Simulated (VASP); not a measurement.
A run of VASP 6.6.1 is set up as follows.

INCAR

```
SYSTEM = BiSb
PREC = Accurate ; ENCUT = 400
EDIFF = 1E-6 ; ISMEAR = 0
SIGMA = 0.02 ; LREAL = .False.
LASPH = .True. ; NELM = 120
ALGO = Normal ; ISIF = 2
LWAVE = .False. ; LCHARG = .False.
LDIPOL = .True. ; IDIPOL = 3
DIPOL = 0.5 0.5 0.500 ; GGA = PE
IVDW = 12 ; NBANDS = 17
GGA_COMPAT = .False. ; NELMDL = -8
```

The input KPOINTS:

```
regular mesh
0
Gamma
  9 9 1
  0 0 0
```

Contents of POSCAR:

```
BiSb
1.0
    4.1806498806      0.0000000000      0.0000000000
   -2.0903249403      3.6205490009      0.0000000000
    0.0000000000      0.0000000000     28.0000000000
Sb Bi
1 1
Direct
    0.3333333333      0.6666666667      0.5303271532
    0.6666666667      0.3333333333      0.4696728468
```

Potentials or basis: VASP PAW PBE potentials, release 64 (Sb, Bi_d).

Run with:

```bash
$ cat potpaw_PBE.64/Sb/POTCAR potpaw_PBE.64/Bi_d/POTCAR > POTCAR
$ mpirun -np 1 vasp_std > vasp.out
```

**Question.** Estimate the band gap on the k mesh.

**Answer.** 1.00 eV.

**Question.** Predict the largest force.

**Answer.** 0.033 eV/Å.

Forces in eV/Å, atoms in the order of the input:
```
Sb   0.000  0.000  0.033
Bi   0.000  0.000 -0.033
```

Caveat: spin-orbit coupling is left out, which moves the levels of the heavy elements.

Timing: the PBE+D3(BJ) single point behind this (2 atoms in its input) took 71 s on one MPI rank of Intel Xeon 8481C. The host was shared, so the time is rough.
